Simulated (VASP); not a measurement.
# Zn13S11 (a cell with a defect) in VASP: single point with PBEsol

Aim: the single point of Zn13S11 (a cell with a defect) with PBEsol.

Program: VASP 6.6.1. These are calculated values, not measurements. Logs are shortened: lines on timing, memory, paths and dates and some standing lists are left out, and cuts for length are marked.

## Step 1: The cell of the first run

The cell holds a defect, 24 atoms: a = 7.575 Å, b = 7.575 Å, c = 11.362 Å, α = 60.00°, β = 60.00°, γ = 60.00°.

## Step 2: Single point, PBEsol, collinear spin

File INCAR:

```
SYSTEM = Zn13S11
PREC     = Accurate       ! precision mode
ENCUT    = 400            ! plane-wave cutoff, eV
EDIFF    = 1E-6           ! SCF threshold, eV
ISMEAR   = -1             ! smearing method
SIGMA    = 0.05           ! smearing width, eV
LREAL    = .False.        ! projectors in reciprocal space
LASPH    = .True.         ! aspherical terms in the spheres
NELM     = 200            ! most SCF steps
ALGO     = Normal         ! electronic algorithm
ISIF     = 2              ! what is computed and relaxed
LWAVE    = .False.        ! write WAVECAR
LCHARG   = .False.        ! write CHGCAR
ISPIN    = 2              ! spin polarisation
MAGMOM   = 0 0 0.2 0.2 0 0 0.2 0 0.2 0 0 0.2 0 0 0 0 0 0 0 0 0 0 0 0 ! initial moments
LORBIT   = 11             ! projections on sites
NUPDOWN  = 1.0            ! fixed moment
GGA      = PS             ! functional
NELECT   = 223.0        
ISYM     = 0            
NBANDS   = 133            ! bands
GGA_COMPAT= .False.
```

File KPOINTS:

```
Automatic mesh
0
Gamma
  1 1 1
  0.25 0.25 0.25
```

File POSCAR:

```
Zn13S11
1.0
    0.0000000000      5.3562680000      5.3562680000
    5.3562680000      0.0000000000      5.3562680000
    8.0344020000      8.0344020000      0.0000000000
Zn S
13 11
Direct
    0.9902320000      0.0128320000      0.9953890000
    0.9727250000      0.0280940000      0.6653860000
    0.4986750000      0.4854100000      0.3387150000
    0.6956520000      0.4869740000      0.4422000000
    0.9729270000      0.0317630000      0.3397730000
    0.5200510000      0.4893310000      0.9946280000
    0.4786500000      0.5045290000      0.6731780000
    0.9956050000      0.5085230000      0.9967080000
    0.6549920000      0.8697050000      0.3243550000
    0.9977060000      0.5149300000      0.6594210000
    0.4878280000      0.9916300000      0.0136430000
    0.0127770000      0.5887510000      0.2958450000
    0.4938070000      0.9990360000      0.6675830000
    0.1088260000      0.1319670000      0.0884950000
    0.1128120000      0.1394900000      0.7478350000
    0.0548570000      0.1979170000      0.4199940000
    0.6215950000      0.6167330000      0.0892400000
    0.6243910000      0.6221470000      0.7492150000
    0.1487920000      0.6357840000      0.0574900000
    0.5990140000      0.1031800000      0.4230040000
    0.1053430000      0.6479750000      0.7489780000
    0.6120780000      0.1133420000      0.0968420000
    0.1323800000      0.6543170000      0.4135370000
    0.5977140000      0.1133930000      0.7696860000
```

Potentials or basis: VASP PAW PBE potentials, release 64 (Zn, S).

Command:

```bash
$ cat potpaw_PBE.64/Zn/POTCAR potpaw_PBE.64/S/POTCAR > POTCAR
$ mpirun -np 1 vasp_std > vasp.out
```

OUTCAR:

```text
SYSTEM = Zn13S11
   PREC = Accurate
   ENCUT = 400
   EDIFF = 1E-6
   ISMEAR = -1
   LREAL = .False.
   LASPH = .True.
   NELM = 200
   ISIF = 2
   ISPIN = 2
   LORBIT = 11
   NUPDOWN = 1.0
   GGA = PS
   NELECT = 223.0
   ISYM = 0

 ion  position               nearest neighbor table
   1  0.990  0.013  0.995-  15 2.30  14 2.34  19 2.35  22 2.35
   2  0.973  0.028  0.665-  16 2.30  15 2.32  24 2.34  21 2.35
   3  0.499  0.485  0.339-  23 2.29  17 2.31   4 2.32  20 2.37
   4  0.696  0.487  0.442-   3 2.32   7 2.33  12 2.39   9 2.44  16 2.48
   5  0.973  0.032  0.340-  16 2.30  14 2.34  23 2.34  20 2.35
   6  0.520  0.489  0.995-  18 2.28  17 2.30  19 2.31  22 2.34
   7  0.479  0.505  0.673-  21 2.31   4 2.33  18 2.34  24 2.42
   8  0.996  0.509  0.997-  21 2.30  19 2.31  17 2.32  14 2.33
   9  0.655  0.870  0.324-  20 2.31  22 2.38   4 2.44  12 2.45
  10  0.998  0.515  0.659-  23 2.29  18 2.31  21 2.32  15 2.32
  11  0.488  0.992  0.014-  24 2.27  22 2.29  17 2.32  14 2.35
  12  0.013  0.589  0.296-  19 2.27  23 2.28   4 2.39   9 2.45  16 2.49
  13  0.494  0.999  0.668-  20 2.28  24 2.31  18 2.33  15 2.36
  14  0.109  0.132  0.088-   8 2.33   1 2.34   5 2.34  11 2.35
  15  0.113  0.139  0.748-   1 2.30   2 2.32  10 2.32  13 2.36
  16  0.055  0.198  0.420-   5 2.30   2 2.30   4 2.48  12 2.49
  17  0.622  0.617  0.089-   6 2.30   3 2.31   8 2.32  11 2.32
  18  0.624  0.622  0.749-   6 2.28  10 2.31  13 2.33   7 2.34
  19  0.149  0.636  0.057-  12 2.27   6 2.31   8 2.31   1 2.35
  20  0.599  0.103  0.423-  13 2.28   9 2.31   5 2.35   3 2.37
  21  0.105  0.648  0.749-   8 2.30   7 2.31  10 2.32   2 2.35
  22  0.612  0.113  0.097-  11 2.29   6 2.34   1 2.35   9 2.38
  23  0.132  0.654  0.414-  12 2.28   3 2.29  10 2.29   5 2.34
  24  0.598  0.113  0.770-  11 2.27  13 2.31   2 2.34   7 2.42

IMPORTANT INFORMATION: All symmetrisations will be switched off!
NOSYMM: (Re-)initialisation of all symmetry stuff for point group C_1.

----------------------------------------------------------------------------------------

                                     Primitive cell

  volume of cell :     461.0077

  direct lattice vectors                    reciprocal lattice vectors
     0.000000000  5.356268000  5.356268000    -0.093348578  0.093348578  0.093348578
     5.356268000  0.000000000  5.356268000     0.093348578 -0.093348578  0.093348578
     8.034402000  8.034402000  0.000000000     0.062232385  0.062232385 -0.062232385

  length of vectors
     7.574906849  7.574906849 11.362360274     0.161684480  0.161684480  0.107789653

  position of ions in fractional coordinates (direct lattice)
     0.990232000  0.012832000  0.995389000
     0.972725000  0.028094000  0.665386000
     0.498675000  0.485410000  0.338715000
     0.695652000  0.486974000  0.442200000
     0.972927000  0.031763000  0.339773000
     0.520051000  0.489331000  0.994628000
[... 16 lines left out ...]
     0.132380000  0.654317000  0.413537000
     0.597714000  0.113393000  0.769686000

  ion indices of the primitive-cell ions
   primitive index   ion index
                 1           1
                 2           2
                 3           3
                 4           4
                 5           5
                 6           6
[... 16 lines left out ...]
                23          23
                24          24

----------------------------------------------------------------------------------------

 KPOINTS: Automatic mesh

Automatic generation of k-mesh.
 Grid dimensions read from file:
 generate k-points for:    1    1    1

 Generating k-lattice:

  Cartesian coordinates                     Fractional coordinates (reciprocal lattice)
    -0.093348578  0.093348578  0.093348578     1.000000000  0.000000000  0.000000000
     0.093348578 -0.093348578  0.093348578     0.000000000  1.000000000  0.000000000
     0.062232385  0.062232385 -0.062232385     0.000000000  0.000000000  1.000000000

  Length of vectors
     0.161684480  0.161684480  0.107789653

  Shift w.r.t. Gamma in fractional coordinates (k-lattice)
     0.250000000  0.250000000  0.250000000

 Subroutine IBZKPT returns following result:
 ===========================================

 Found      1 irreducible k-points:

 Following reciprocal coordinates:
            Coordinates               Weight
  0.250000  0.250000  0.250000      2.000000
   k-points           NKPTS =      1   k-points in BZ     NKDIM =      1   number of bands    NBANDS=    133
   number of dos      NEDOS =    301   number of ions     NIONS =     24
   total plane-waves  NPLWV = 200000
   dimension x,y,z NGX =    50 NGY =   50 NGZ =   80
   dimension x,y,z NGXF=   100 NGYF=  100 NGZF=  160
   ions per type =              13  11
   NGX,Y,Z   is equivalent  to a cutoff of  10.97, 10.97, 11.71 a.u.
   NGXF,Y,Z  is equivalent  to a cutoff of  21.95, 21.95, 23.41 a.u.
 SYSTEM =  Zn13S11
   PREC   = accura    normal or accurate (medium, high low for compatibility)
   ISTART =      0    job   : 0-new  1-cont  2-samecut
   ICHARG =      2    charge: 1-file 2-atom 10-const
   ISPIN  =      2    spin polarized calculation?
   LNONCOLLINEAR =      F non collinear calculations
   LSORBIT =      F    spin-orbit coupling
   LASPH  =      T    aspherical Exc in radial PAW
   ENCUT  =  400.0 eV  29.40 Ry    5.42 a.u.  12.35 12.35 18.53*2*pi/ulx,y,z
   NELM   =    200;   NELMIN=  2; NELMDL= -5     # of ELM steps
   EDIFF  = 0.1E-05   stopping-criterion for ELM
   LREAL  =      F    real-space projection
   EDIFFG = 0.1E-04   stopping-criterion for IOM
   NSW    =      0    number of steps for IOM
   IBRION =     -1    ionic relax: 0-MD 1-quasi-New 2-CG
   NFREE  =      0    steps in history (QN), initial steepest desc. (CG)
   ISIF   =      2    stress and relaxation
   ISYM   =      0    0-nonsym 1-usesym 2-fastsym
   POTIM  = 0.5000    time-step for ionic-motion
   TEBEG  =    0.0;   TEEND  =   0.0 temperature during run
   PSTRESS=    0.0 pullay stress
   NELECT =     223.0000    total number of electrons
   NUPDOWN=       1.0000    fix difference up-down
   EMIN   =  10.00;   EMAX   =-10.00  energy-range for DOS
   EFERMI =   0.00;   METHOD = LEGACY
   ISMEAR =    -1;   SIGMA  =   0.05  broadening in eV -4-tet -1-fermi 0-gaus
   EFERMI_NEDOS =   21; number of points for ismear=-14 and -15
   IALGO  =     38    algorithm
   IMIX   =      4    mixing-type and parameters
     AMIX     =   0.40;   BMIX     =  1.00
     AMIX_MAG =   1.60;   BMIX_MAG =  1.00
  volume/ion in A,a.u.               =      19.21       129.63
  Fermi-wavevector in a.u.,A,eV,Ry     =   1.285110  2.428506 22.470137  1.651508
  Thomas-Fermi vector in A             =   2.417264
   LORBIT       =     11    0 simple, 1 ext, 2 COOP (PROOUT), +10 PAW based schemes
   GGA     = PS    functional components
   LHFCALC =     F    Hartree Fock is set to
   AEXX    =    0.0000 exact exchange contribution
   IVDW    =     0    specifies the selected vdW correction
   LEPSILON=     F    determine dielectric tensor
   LRPA    =     F    only Hartree local field effects (RPA)
 spin polarized calculation
  energy-cutoff  :      400.00
  volume of cell :      461.01
 maximum number of plane-waves:      8373
 NGX is ok and might be reduce to    50

 number of electron     222.9999997 magnetization       1.0000000

 Free energy of the ion-electron system (eV)
  ---------------------------------------------------
  ext. energy  EPLUGINS =         0.00000000
  ---------------------------------------------------
  free energy    TOTEN  =       -77.87440591 eV

  energy without entropy =      -77.87433740  energy(sigma->0) =      -77.87437166

 E-fermi :   3.8382     XC(G=0): -10.0337

 val. band max:        4.0140495641   @ k =   0.2500   0.2500   0.2500
 cond. band min:       4.4310206681   @ k =   0.2500   0.2500   0.2500
 fundamental gap:      0.4169711040
 Fermi energy:         4.5045367370

 spin component 1

 k-point     1 :       0.2500    0.2500    0.2500
  band No.  band energies     occupation
      1     -11.1714      1.00000
      2     -10.5562      1.00000
      3     -10.5343      1.00000
      4     -10.3752      1.00000
      5     -10.3137      1.00000
      6     -10.2721      1.00000
[... 115 lines left out ...]
    122       6.4670      0.00000
    123       6.5787      0.00000
 Fermi energy:         3.8381723814

 spin component 2

 k-point     1 :       0.2500    0.2500    0.2500
  band No.  band energies     occupation
      1     -11.1505      1.00000
      2     -10.5345      1.00000
      3     -10.5189      1.00000
      4     -10.3511      1.00000
      5     -10.2981      1.00000
      6     -10.2497      1.00000
[... 115 lines left out ...]
    122       6.4992      0.00000
    123       6.6058      0.00000
 [bands above 123 left out]

------------------------ aborting loop because EDIFF is reached ----------------------------------------

  FORCE on cell =-STRESS in cart. coord.  units (eV):
  Direction    XX          YY          ZZ          XY          YZ          ZX
  --------------------------------------------------------------------------------------
  -------------------------------------------------------------------------------------
  Total       14.1675281     13.6249298     13.8698538     -2.8858503      1.7997320     -1.9835518
  in kB       49.2375591     47.3518232     48.2030274    -10.0294296      6.2547547     -6.8935982
  external PRESSURE =      48.2641366 kB  Pullay stress =       0.0000000 kB

 VOLUME and BASIS-vectors are now :
 -----------------------------------------------------------------------------
  energy-cutoff  :      400.00
  volume of cell :      461.01
      direct lattice vectors                 reciprocal lattice vectors
     0.000000000  5.356268000  5.356268000    -0.093348578  0.093348578  0.093348578
     5.356268000  0.000000000  5.356268000     0.093348578 -0.093348578  0.093348578
     8.034402000  8.034402000  0.000000000     0.062232385  0.062232385 -0.062232385

 POSITION                                       TOTAL-FORCE (eV/Angst)
 -----------------------------------------------------------------------------------
      8.06609     13.30130      5.37268        -0.001133     -0.002975     -0.000884
      5.49646     10.55615      5.36065         0.008057     -0.004179      0.002075
      5.32136      5.39241      5.27102         0.000600      0.009035      0.007872
      6.16118      7.27891      6.33446         0.008954     -0.010057     -0.009586
      2.90000      7.94113      5.38139         0.000047     -0.003918     -0.004847
     10.61223     10.77677      5.40652         0.003438      0.009636      0.004991
[... 16 lines left out ...]
      6.82722      4.03159      4.21376         0.004150      0.004899      0.005948
      6.79133      9.38548      3.80888         0.003722     -0.000216     -0.008267
 -----------------------------------------------------------------------------------
    total drift:                               -0.002001     -0.003188      0.005531

  FREE ENERGIE OF THE ION-ELECTRON SYSTEM (eV)
  ---------------------------------------------------
  free  energy   TOTEN  =       -77.8744059104 eV

  energy  without entropy=      -77.8743373998  energy(sigma->0) =      -77.87437166

 total charge

# of ion       s       p       d       tot
------------------------------------------
    1        0.530   0.503   9.803  10.836
    2        0.530   0.499   9.804  10.832
    3        0.614   0.498   9.779  10.892
    4        0.695   0.536   9.720  10.951
    5        0.529   0.496   9.805  10.830
    6        0.548   0.523   9.806  10.878
[... 16 lines left out ...]
   23        1.308   2.453   0.000   3.762
   24        1.311   2.436   0.000   3.747
--------------------------------------------------
tot         21.830  33.352 127.251 182.433

 magnetization (x)

# of ion       s       p       d       tot
------------------------------------------
    1        0.000  -0.000  -0.000  -0.000
    2        0.001   0.001   0.001   0.003
    3        0.051   0.054   0.005   0.110
    4        0.008   0.136   0.002   0.146
    5        0.001   0.000   0.001   0.003
    6        0.003   0.009   0.004   0.016
[... 16 lines left out ...]
   23        0.001   0.011   0.000   0.012
   24        0.003   0.020   0.000   0.023
--------------------------------------------------
tot          0.134   0.387   0.033   0.554
```

Run time: 5.4 min. Hardware: 1 thread of Oxide Virtual Turin-like, shared host; peak memory 0.59 GiB.

Results:

| Item | Value |
| --- | --- |
| Free energy | -77.8744 eV |
| Largest force | 0.031 eV/Å |
| Net moment | 1.00 μB per cell |
| Site moments | Zn -0.00, +0.00, +0.11, +0.15, +0.02, +0.10, +0.01 (each value once); S -0.00, +0.00, +0.04, +0.01, +0.02 (each value once) μB |
| Valence electrons inside the program's atomic spheres | Zn 10.84, 10.83, 10.89, 10.95, 10.88, 10.85, 10.86, 10.82, 10.87, 10.92 (each value once); S 3.75, 3.69, 3.76, 3.74 (each value once) |

Forces on the atoms (eV/Å):
```
Zn  -0.001 -0.003 -0.001
Zn   0.008 -0.004  0.002
Zn   0.001  0.009  0.008
Zn   0.009 -0.010 -0.010
Zn   0.000 -0.004 -0.005
Zn   0.003  0.010  0.005
Zn  -0.005 -0.007  0.008
Zn   0.006 -0.001  0.001
Zn  -0.017  0.007 -0.008
Zn  -0.004  0.004  0.003
Zn  -0.003  0.000  0.006
Zn   0.003 -0.007  0.010
Zn   0.008  0.002  0.008
S   -0.002  0.007 -0.004
S   -0.002  0.000 -0.005
S   -0.019  0.017  0.017
S   -0.004  0.000 -0.006
S    0.000 -0.004 -0.002
S   -0.013 -0.005  0.005
S    0.015 -0.016 -0.006
S   -0.003  0.004 -0.010
S    0.013 -0.003 -0.015
S    0.004  0.005  0.006
S    0.004  0.000 -0.008
```

Caveat: the k points lie up to 1.02 Å⁻¹ apart, too coarse for converged energies, forces and pressures; the cell carries a net charge on a neutralising background, which shifts energy and pressure; the cell is charged against a uniform background, so pressure and absolute levels hang on convention; the PAW data sets were made with another functional, which shifts forces and pressure a little; the total moment is fixed, so each spin has its own Fermi level and the state may be an excited one.
